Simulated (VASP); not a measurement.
**Yb3SnC: single point with PBE**

The system is Yb3SnC.

```
Yb Sn C
1.0
     6.03085    0.00000    0.00000
     0.00000    6.03085    0.00000
     0.00000    0.00000    6.03085
Yb Sn C
3 1 1
Direct
  0.50000 0.50000 0.00000
  0.50000 0.00000 0.50000
  0.00000 0.50000 0.50000
  0.50000 0.50000 0.50000
  0.00000 0.00000 0.00000
```

```
Program             : VASP 6.6.1
Task                : single point
Functional          : PBE
Potentials or basis : VASP PAW PBE potentials, release 64 (Yb, Sn_d, C)
Cutoff              : 520 eV
k mesh              : 5 × 5 × 5
Occupations         : fermi-dirac, width 0.05 eV
Spin                : collinear spin, ferromagnetic start
Starting moments    : [1.0, 1.0, 1.0, 0.0, 0.0] μB
```

```
Pressure                                              : -1.4 GPa
Band gap on the k mesh                                : zero (filled and empty bands overlap)
Net moment                                            : 2.04 μB per cell
Site moments                                          : Yb +0.03; Sn +0.02; C +0.89 μB
Valence electrons inside the program's atomic spheres : Yb 22.07; Sn 12.55; C 2.02
```

Levels at points of the mesh, in eV from the Fermi level:
Spin up:
| k point | band 42 | band 43 | band 44 | band 45 | band 46 | band 47 | band 48 | band 49 | band 50 | band 51 |
| --- | --- | --- | --- | --- | --- | --- | --- | --- | --- | --- |
| (0.00, 0.00, 0.00) | -0.30 | -0.30 | -0.30 | 0.05 | 0.05 | 0.05 | 0.24 | 0.24 | 0.84 | 0.84 |
Spin down:
```csv
k point,band 41,band 42,band 43,band 44,band 45,band 46,band 47,band 48
"(0.00, 0.00, 0.00)",-0.27,-0.16,-0.16,-0.16,0.06,0.06,0.83,0.83
```

It took 77 min on 1 thread of AMD EPYC 7R43 64-Core Processor (Zen 3), on a shared host, peak memory 0.45 GiB.

Caveat: spin-orbit coupling is left out, which moves the levels of the heavy elements; without U or exact exchange the f levels are misplaced, which can close gaps and shift moments and volumes. The state reached can hang on the start; a lower one may exist.
